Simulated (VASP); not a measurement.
Si, 2 atoms in the cell. The structure is cubic, space group Fd-3m (No. 227). Conventional cell: a = 5.444 Å, b = 5.444 Å, c = 5.444 Å, α = 90.00°, β = 90.00°, γ = 90.00°. Si (site symmetry -43m) has 4 Si at 2.36 Å within 3.1 Å. 

| Item | Value |
| --- | --- |
| Program | VASP 6.6.1 |
| Task | single point |
| Functional | r2SCAN |
| Potentials or basis | VASP PAW PBE potentials, release 64 (Si) |
| Cutoff | 550 eV |
| k mesh | 10 × 10 × 10 |
| Occupations | gaussian, width 0.02 eV |
| Spin | no spin polarisation |
| Dipole correction | no |
| Further INCAR settings | ALGO = Normal; EDIFF = 1e-06; NBANDS = 11 |

Potentials or basis: VASP PAW PBE potentials, release 64 (Si).

Launch:

```bash
$ cat potpaw_PBE.64/Si/POTCAR > POTCAR
$ cp INCAR.step1 INCAR
$ mpirun -np 1 vasp_std > vasp.out
$ cp INCAR.step2 INCAR
$ mpirun -np 1 vasp_std > vasp.out
```

Hardware: 1 thread of Intel Xeon 8481C, on a shared host.

Problem. How long does it take, and how much memory?

Solution. Wall time 44 s on 1 thread of Intel Xeon 8481C, with other jobs on the host, peak memory 0.17 GiB. Counts: k points 47.
